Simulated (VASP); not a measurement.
Set up this calculation in VASP 6.6.1, as the native input.

- Task: single point
- Functional: PBE
- Potentials or basis: VASP PAW PBE potentials, release 64 (Si, C, H)
- Cutoff: 520 eV
- k mesh: 1 × 1 × 1
- Occupations: fermi-dirac, width 0.01 eV
- Spin: collinear spin
- Fixed moment: 1 μB
- Dipole correction: no
- Further INCAR settings: LREAL = Auto; ALGO = Normal; EDIFF = 1e-06; NBANDS = 90

The structure of Si16HC16 (a cell with a defect) lies in POSCAR:

```
Si16HC16
1.0
   -4.3797050000      4.3797050000     -4.3797050000
    4.3797050000      4.3797050000      4.3797050000
    4.3797050000     -4.3797050000     -4.3797050000
Si C H
16 16 1
Direct
   -0.0004029952     -0.0014013501      0.7464302961
   -0.0003963737      0.2478301621      0.4977657171
   -0.0004224029      0.4999997717      0.2413366882
   -0.0004103016      0.7442363127     -0.0009145593
    0.2488612818      0.0013956419      0.5005488954
    0.2516828188      0.2506977068      0.2512499130
    0.2439853826      0.4999981734     -0.0008940100
    0.2517322514      0.7521510010      0.7498816701
    0.5010017798      0.0014269226      0.2478236548
    0.4982283053      0.2478623560     -0.0008244848
    0.4981679131      0.5000079914      0.7464068927
    0.5009590829      0.7492325396      0.5005406757
    0.7474611875     -0.0014116248     -0.0008240281
    0.7552021198      0.2556254360      0.7547390749
    0.7474555935      0.5000115305      0.4977536158
    0.7503137768      0.7521435804      0.2513148717
   -0.0003996845     -0.0007008463      0.0016272785
   -0.0004139548      0.2454440425      0.7466243731
   -0.0003905514      0.5000250017      0.5011190251
   -0.0004237728      0.7552183309      0.2566621496
    0.2496669296      0.0000552549      0.7513863377
    0.2495042474      0.2499599859      0.5012894704
    0.2547452397      0.4999933785      0.2565922819
    0.2542058198      0.7546284510      0.0011819289
    0.5002044658      0.0006246996      0.5022130486
    0.4996184675      0.2501123934      0.2513774330
    0.4989438786      0.5000297965      0.0016103824
    0.4995731448      0.7500860218      0.7513450107
    0.7496369048      0.0000261433      0.2513486639
    0.7444487700      0.2448347549      0.0013891347
    0.7449349899      0.4999722584      0.7465595286
    0.7495458027      0.7499605567      0.5013101339
   -0.0003818750      0.5001188436      0.0010150227
```

These files were run (other wordings do the same):

INCAR

```
SYSTEM = Si16HC16
PREC = Accurate
ENCUT = 520
EDIFF = 1E-6
ISMEAR = -1
SIGMA = 0.01
LREAL = Auto
LASPH = .True.
NELM = 200
ALGO = Normal
ISIF = 2
LWAVE = .False.
LCHARG = .True.
ISPIN = 2
MAGMOM = 0 0 0 0 0 0 0.01 0 0 0 0 0.01 0 0 0 0 0.01 0.02 0.01 0.02 0.01 0.01 0.08 0.02 0.02 0.02 0.02 0.02 0 0.01 0.01 0.02 0.09
LORBIT = 11
NUPDOWN = 1.0
GGA = PE
LELF = .True.
LVHAR = .True.
NBANDS = 90
GGA_COMPAT = .False.
```

KPOINTS

```
Automatic mesh
0
Gamma
  1 1 1
  0 0 0
```

Potentials or basis: VASP PAW PBE potentials, release 64 (Si, C, H).

Run with:

```console
$ cat potpaw_PBE.64/Si/POTCAR potpaw_PBE.64/C/POTCAR potpaw_PBE.64/H/POTCAR > POTCAR
$ mpirun -np 1 vasp_gam > vasp.out
```

Results of the run:

The pressure is 2.1 GPa, the largest force is 0.015 eV/Å and the net moment is 1.00 μB per cell. The site moments are Si -0.00; C +0.04, +0.05, +0.03 (each value once); H +0.00 μB and the valence electrons inside the program's atomic spheres are Si 1.67, 1.64 (each value once); C 2.51, 2.54, 2.55 (each value once); H 0.60.

Caveat: the k points lie up to 1.01 Å⁻¹ apart, too coarse for converged energies, forces and pressures; the total moment is fixed, so each spin has its own Fermi level and the state may be an excited one.

It took 5.9 min on 1 thread of Intel Xeon 8481C (shared host), peak memory 0.54 GiB.
